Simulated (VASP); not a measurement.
The system is TeO.

```
Te O
1.0
     3.62000    0.00000    0.00000
     0.00000    3.62000    0.00000
     0.00000    0.00000    6.35000
Te O
2 2
Direct
  0.50000 0.00000 0.50000
  0.00000 0.50000 0.00000
  0.00000 0.00000 0.75000
  0.00000 0.00000 0.25000
```

```yaml
Program: VASP 6.6.1
Task: relaxation of cell and atoms
Functional: PBE
Potentials_or_basis: VASP PAW PBE potentials, release 64 (Te, O)
Cutoff: 600 eV
k_mesh: 5 × 5 × 3
Occupations: gaussian, width 0.2 eV
Spin: no spin polarisation
```

At the start: pressure -6.7 GPa; volume 20.80 Å³/atom.

Q: Where does the relaxation end?

A: Over 11 steps the energy falls by 53.9 meV/atom and the volume is 19.12 Å³/atom (-8.1 %); space group P4_2/mmc (No. 131, to 0.1 Å) before and after.

Step by step:
| step | energy change (eV) | largest force (eV/Å) | pressure (GPa) | volume (Å³) |
| --- | --- | --- | --- | --- |
| 1 | 0.0000 | 0.0000 | -6.70 | 83.21 |
| 2 | -0.1365 | 0.0000 | 4.71 | 73.15 |
| 3 | -0.1761 | 0.0000 | 0.42 | 76.13 |
| 4 | -0.1883 | 0.0000 | 0.27 | 76.33 |
| 5 | -0.2073 | 0.0000 | -0.29 | 76.75 |
| 6 | -0.1843 | 0.0000 | -1.13 | 77.38 |
| 7 | -0.2130 | 0.0000 | -0.57 | 76.92 |
| 8 | -0.2140 | 0.0000 | -0.75 | 77.07 |
| 9 | -0.2143 | 0.0000 | -0.70 | 77.01 |
| 10 | -0.2117 | 0.0000 | 1.12 | 75.54 |
| 11 | -0.2157 | 0.0000 | -0.01 | 76.46 |

Final structure:
```
Te O
1.0
     3.64692    0.00000    0.00000
     0.00000    3.64692    0.00000
     0.00000    0.00000    5.74888
Te O
2 2
Direct
  0.50000 0.00000 0.50000
  0.00000 0.50000 0.00000
  0.00000 0.00000 0.75000
  0.00000 0.00000 0.25000
```

Run time: the PBE cell relaxation behind this (4 atoms in its input) took 4.4 min of wall time on one MPI rank of Intel Xeon 8481C. The command was `mpirun -np 1 vasp_std > vasp.out`. The host was shared, so the time is rough.
